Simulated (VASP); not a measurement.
Nb2B5: single point with PBE

Nb2B5:

```
CELL_PARAMETERS angstrom
0.00000 4.39311 4.39311
4.39311 0.00000 4.39311
4.39311 4.39311 0.00000
ATOMIC_POSITIONS crystal
Nb 0.12500 0.12500 0.12500
Nb 0.62500 0.12500 0.12500
Nb 0.12500 0.12500 0.62500
Nb 0.12500 0.62500 0.12500
B 0.75000 0.75000 0.75000
B 0.50000 0.50000 0.50000
B 0.85873 0.85873 0.85873
B 0.82619 0.39127 0.39127
B 0.85873 0.85873 0.42381
B 0.39127 0.82619 0.39127
B 0.42381 0.85873 0.85873
B 0.39127 0.39127 0.39127
B 0.85873 0.42381 0.85873
B 0.39127 0.39127 0.82619
```

The cell was generated, and may not be a known phase.

```yaml
Program: VASP 6.6.1
Task: single point
Functional: PBE
Potentials_or_basis: VASP PAW PBE potentials, release 64 (Nb_sv, B)
Cutoff: 520 eV
k_mesh: 4 × 4 × 4
Occupations: gaussian, width 0.1 eV
Spin: no spin polarisation
```

| Item | Value |
| --- | --- |
| Pressure | -0.3 GPa |
| Largest force | 0.019 eV/Å |
| Band gap on the k mesh | zero (bands 41 and 42 overlap by 0.50 eV) |

Forces on the atoms (eV/Å):
```
Nb   0.000  0.000  0.000
Nb   0.000  0.000  0.000
Nb   0.000  0.000  0.000
Nb   0.000  0.000  0.000
B    0.000  0.000  0.000
B    0.000  0.000  0.000
B    0.011  0.011  0.011
B   -0.011  0.011  0.011
B   -0.011 -0.011  0.011
B    0.011 -0.011  0.011
B    0.011 -0.011 -0.011
B   -0.011 -0.011 -0.011
B   -0.011  0.011 -0.011
B    0.011  0.011 -0.011
```

Levels at points of the mesh, in eV from the Fermi level:
| k point | band 37 | band 38 | band 39 | band 40 | band 41 | band 42 | band 43 | band 44 | band 45 | band 46 |
| --- | --- | --- | --- | --- | --- | --- | --- | --- | --- | --- |
| (0.00, 0.00, 0.00) | -0.83 | -0.70 | -0.70 | -0.70 | -0.26 | -0.26 | -0.26 | 0.29 | 0.29 | 1.21 |
| (0.50, 0.00, 0.00) | -0.87 | -0.71 | -0.71 | -0.63 | -0.38 | 0.10 | 0.52 | 0.52 | 0.86 | 0.86 |
| (0.50, 0.50, 0.00) | -0.51 | -0.51 | -0.44 | -0.44 | -0.07 | -0.07 | 0.04 | 0.04 | 0.40 | 0.40 |

It took 65 s on 1 thread of Intel(R) Xeon(R) 6975P-C (Granite Rapids), with other jobs on the host, peak memory 0.33 GiB.
